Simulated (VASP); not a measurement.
**Al3Ga2P5: single point with PBE**

Crystal: Al3Ga2P5.

```xyz
10
Lattice="0.0000 -3.8949 0.0000 3.8949 0.0000 0.0000 -1.9475 1.9475 13.7636" Properties=species:S:1:pos:R:3 pbc="T T T"
Al    0.0000    0.0000    5.5056
Al    1.9475   -1.9475    8.2580
Al    0.0000    0.0000    0.0000
Ga    1.9475   -1.9475    2.7526
Ga    0.0000    0.0000   11.0110
P     1.9475    0.0000    4.1352
P     0.0000   -1.9475    6.8818
P     1.9475    0.0000    9.6284
P     0.0000   -1.9475   12.3938
P     0.0000   -1.9475    1.3698
```

- Program: VASP 6.6.1
- Task: single point
- Functional: PBE
- Potentials or basis: VASP PAW PBE potentials, release 64 (Al, Ga_d, P)
- Cutoff: 520 eV
- k mesh: 4 × 4 × 4
- Occupations: gaussian, width 0.1 eV
- Spin: no spin polarisation
- Dipole correction: no
- Further INCAR settings: ALGO = Normal; EDIFF = 1e-06; NBANDS = 41

| Quantity | Value |
| --- | --- |
| Pressure | 0.1 GPa |
| Largest force | 0.021 eV/Å |
| Band gap on the k mesh | 1.63 eV (least direct gap 1.65 eV) |

Forces on the atoms (eV/Å):
```
Al   0.000  0.000 -0.004
Al   0.000  0.000  0.004
Al   0.000  0.000  0.000
Ga   0.000  0.000 -0.002
Ga   0.000  0.000  0.002
P    0.000  0.000  0.021
P    0.000  0.000  0.000
P    0.000  0.000 -0.021
P    0.000  0.000  0.020
P    0.000  0.000 -0.020
```

Stress tensor (GPa, compression positive):
```
 0.36  0.00  0.00
 0.00  0.36  0.00
 0.00  0.00 -0.48
```

Levels at points of the mesh, in eV from the valence-band top:
```csv
k point,band 26,band 27,band 28,band 29,band 30,band 31,band 32,band 33,band 34,band 35
"(0.00, 0.00, 0.00)",-0.96,-0.96,-0.04,0.00,0.00,1.65,1.87,2.21,2.51,2.84
"(0.50, 0.00, 0.00)",-0.97,-0.94,-0.88,-0.88,-0.83,2.04,2.85,3.04,3.47,3.54
"(0.50, 0.50, 0.00)",-2.61,-2.55,-2.54,-2.26,-2.26,1.63,2.02,2.30,2.43,2.90
"(0.00, 0.00, 0.50)",-0.86,-0.40,-0.40,-0.31,-0.31,1.67,2.05,2.07,2.40,3.27
```

Wall time 3 min on 1 thread of AMD EPYC 7R43 64-Core Processor (Zen 3), on a shared host, peak memory 0.3 GiB.

A k mesh can miss the band edges.
